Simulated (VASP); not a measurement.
Write the native input for VASP 6.6.1 that does the following.

```yaml
Task: single point
Functional: PBEsol
Potentials_or_basis: VASP PAW PBE potentials, release 64 (Si, W_sv)
Cutoff: 520 eV
k_mesh: 18 × 18 × 18
Occupations: gaussian, width 0.1 eV
Spin: no spin polarisation
Dipole_correction: no
Further_INCAR_settings: ALGO = Normal; EDIFF = 1e-06; NBANDS = 18
```

The structure of Si2W lies in POSCAR:

```
Si2W
1.0
   -1.6012497811      1.6012497811      3.9078662643
    1.6012497811     -1.6012497811      3.9078662643
    1.6012497811      1.6012497811     -3.9078662643
Si W
2 1
Direct
    0.3344989451      0.3344989451      0.0000000000
    0.6655010549      0.6655010549      0.0000000000
    0.0000000000      0.0000000000      0.0000000000
```

The input as run:

INCAR

```
SYSTEM = Si2W
PREC = Accurate
ENCUT = 520
EDIFF = 1E-6
ISMEAR = 0
SIGMA = 0.1
LREAL = .False.
LASPH = .True.
NELM = 100
ALGO = Normal
ISIF = 2
LWAVE = .False.
LCHARG = .False.
GGA = PS
NBANDS = 18
```

KPOINTS

```
Automatic mesh
0
Gamma
  18 18 18
  0 0 0
```

Potentials or basis: VASP PAW PBE potentials, release 64 (Si, W_sv).

Run with:

```console
$ cat potpaw_PBE.64/Si/POTCAR potpaw_PBE.64/W_sv/POTCAR > POTCAR
$ mpirun -np 1 vasp_std > vasp.out
```

Results of the run:

```
Pressure               : 0.3 GPa
Band gap on the k mesh : zero (bands 11 and 12 overlap by 1.30 eV)
```

Caveat: the PAW data sets were made with another functional, which shifts forces and pressure a little; spin-orbit coupling is left out, which moves the levels of the heavy elements.

It took 4.2 min on 1 thread of AMD EPYC 9R45 96-Core Processor (Zen 5), on a shared host, peak memory 0.43 GiB.
